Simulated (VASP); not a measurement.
Mn, 2 atoms in the cell. Symmetry: P6_3/mmc, No. 194, hexagonal system. Conventional cell: a = 2.484 Å, b = 2.484 Å, c = 4.026 Å, α = 90.00°, β = 90.00°, γ = 120.00°. Mn (site symmetry -6m2) has 12 Mn at 2.47 to 2.48 Å within 3.3 Å. This isn't the form of Mn at room conditions, which is a 58-atom cubic cell.

- Program: VASP 6.6.1
- Task: single point
- Functional: PBEsol
- Potentials or basis: VASP PAW PBE potentials, release 64 (Mn_pv)
- Cutoff: 520 eV
- k mesh: 13 × 13 × 7
- Occupations: gaussian, width 0.025 eV
- Spin: collinear spin, ferromagnetic start
- Starting moments: [4.0, 4.0] μB
- Dipole correction: no
- Further INCAR settings: ALGO = Normal; EDIFF = 1e-06; NBANDS = 24

Potentials or basis: VASP PAW PBE potentials, release 64 (Mn_pv).

Launch:

```sh
$ cat potpaw_PBE.64/Mn_pv/POTCAR > POTCAR
$ mpirun -np 1 vasp_std > vasp.out
```

Hardware: 1 thread of AMD EPYC 9R45 96-Core Processor (Zen 5), with other jobs on the host.

Question: How long does it take, and how much memory?

Answer: It took 45 s on 1 thread of AMD EPYC 9R45 96-Core Processor (Zen 5), with other jobs on the host, peak memory 0.15 GiB. Counts: scf iterations 18, k points 84.
